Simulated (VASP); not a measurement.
MnSi: single point with r2SCAN

The system is MnSi.

```
Mn Si
1.0
     4.54727    0.00000    0.00000
     0.00000    4.54727    0.00000
     0.00000    0.00000    4.54727
Mn Si
4 4
Direct
  0.13950 0.13950 0.13950
  0.36050 0.86050 0.63950
  0.63950 0.36050 0.86050
  0.86050 0.63950 0.36050
  0.84740 0.84740 0.84740
  0.65260 0.15260 0.34740
  0.34740 0.65260 0.15260
  0.15260 0.34740 0.65260
```

- Program: VASP 6.6.1
- Task: single point
- Functional: r2SCAN
- Potentials or basis: VASP PAW PBE potentials, release 64 (Mn_pv, Si)
- Cutoff: 520 eV
- k mesh: 5 × 5 × 5
- Occupations: fermi-dirac, width 0.1 eV
- Spin: no spin polarisation
- Dipole correction: no
- Further INCAR settings: ALGO = Normal; EDIFF = 1e-07; NBANDS = 44

```json
{"Pressure": "-12.9 GPa", "Largest force": "0.441 eV/Å", "Band gap on the k mesh": "zero (bands 34 and 35 overlap by 0.44 eV)"}
```

Forces on the atoms (eV/Å):
```
Mn  -0.255 -0.255 -0.255
Mn   0.255  0.255 -0.255
Mn  -0.255  0.255  0.255
Mn   0.255 -0.255  0.255
Si  -0.109 -0.109 -0.109
Si   0.109  0.109 -0.109
Si  -0.109  0.109  0.109
Si   0.109 -0.109  0.109
```

Levels at points of the mesh, in eV from the Fermi level:
```tsv
k point	band 30	band 31	band 32	band 33	band 34	band 35	band 36	band 37	band 38	band 39
(0.00, 0.00, 0.00)	-1.66	-1.66	0.18	0.18	0.18	0.36	0.36	1.34	1.34	1.34
```

Wall time 93 s on 1 thread of Intel(R) Xeon(R) Platinum 8488C (Sapphire Rapids), on a shared host, peak memory 0.22 GiB.

Caveat: the cell stands under tension; the PAW data sets were made with another functional, which shifts forces and pressure a little; the run has no spin polarisation. Spin polarisation is off, so any magnetic state and its effect on volume and gap are missing.
